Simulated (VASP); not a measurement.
Runs of VASP 6.6.1 on Hf. The structure is that of space group Im-3m (No. 229), or close to it. The cells are those of the table. This isn't the form of Hf at room conditions, which is hcp.

```tsv
cell	gap on the mesh (eV)	pressure (GPa)
a = 2.853 Å, angles 109.5°, 1 atom	none	29.9
a = 2.622 Å, angles 109.5°, 1 atom	none	99.9
a = 3.064 Å, angles 109.5°, 1 atom	none	-0.4
a = 2.964 Å, angles 109.5°, 1 atom	none	(b)
a = 2.765 Å, angles 109.5°, 1 atom	none	(a)
```

Alike in all rows: task single point; level r2SCAN; potentials or basis VASP PAW PBE potentials, release 64 (Hf_pv); no spin polarisation; k mesh 18 × 18 × 18; cutoff (eV) 550; smearing gaussian 0.1 eV.

Question: Estimate the missing entries.

Answer: (a) 50.0; (b) 11.8.

Caveats: the PAW data sets were made with another functional, which shifts forces and pressure a little; spin-orbit coupling is left out, which moves the levels of the heavy elements; the cell stands under pressure (at least some runs).

A k mesh can miss the band edges, and the runs leave out spin-orbit coupling on Hf.

A gap of «none» marks levels without a gap at the run's occupations.

Time and hardware: 5 timed runs behind this (r2SCAN single point) took 88 s to 2.6 min of wall time each (median 1.8 min), on one MPI rank of Intel Xeon (Emerald Rapids) or Intel Xeon 8481C. Launch command: `mpirun -np 1 vasp_std > vasp.out`. The hosts were shared with other jobs, which can slow a run.
